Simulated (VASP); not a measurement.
Crystal: Sr.

```
CELL_PARAMETERS angstrom
3.31303 0.00000 0.00000
-1.65652 2.86917 0.00000
0.00000 0.00000 10.82444
ATOMIC_POSITIONS crystal
Sr 0.00000 0.00000 0.00000
Sr 0.33333 0.66667 0.25000
Sr 0.00000 0.00000 0.50000
Sr 0.66667 0.33333 0.75000
```

This isn't the form of Sr at room conditions, which is fcc.

| Property | Result |
| --- | --- |
| Program | VASP 6.6.1 |
| Task | relaxation of cell and atoms |
| Functional | r2SCAN |
| Potentials or basis | VASP PAW PBE potentials, release 64 (Sr_sv) |
| Cutoff | 600 eV |
| k mesh | 6 × 6 × 2 |
| Occupations | gaussian, width 0.1 eV |
| Spin | no spin polarisation |

At the start: pressure 27.0 GPa; volume 25.72 Å³/atom.

Q: Where does the relaxation end?

A: Over 6 steps the energy falls by 1619.2 meV/atom and the volume is 57.23 Å³/atom (+122.5 %); space group P6_3/mmc (No. 194, to 0.1 Å) before and after.

Step by step:
| step | energy change (eV) | largest force (eV/Å) | pressure (GPa) | volume (Å³) |
| --- | --- | --- | --- | --- |
| 1 | 0.0000 | 0.0000 | 27.04 | 102.89 |
| 2 | -6.0120 | 0.0000 | 3.66 | 182.04 |
| 3 | -6.4355 | 0.0000 | 0.90 | 213.49 |
| 4 | -6.4753 | 0.0000 | 0.06 | 227.21 |
| 5 | -6.4748 | 0.0000 | -0.11 | 230.39 |
| 6 | -6.4769 | 0.0000 | -0.04 | 228.93 |

Final structure:
```
Sr
1.0
     4.31055    0.00000    0.00000
    -2.15528    3.73305    0.00000
     0.00000    0.00000   14.22707
Sr
4
Direct
  0.00000 0.00000 0.00000
  0.33333 0.66667 0.25000
  0.00000 0.00000 0.50000
  0.66667 0.33333 0.75000
```

Caveat: the k points lie up to 0.28 Å⁻¹ apart in the final cell; the volume moved by over 15 % at a fixed basis, so the end points are rough; the PAW data sets were made with another functional, which shifts forces and pressure a little.

Timing: the r2SCAN cell relaxation behind this (4 atoms in its input) took 91 min of wall time on one MPI rank of AMD EPYC 7571. Command: `mpirun -np 1 vasp_std > vasp.out`. The host was shared, so the time is rough.
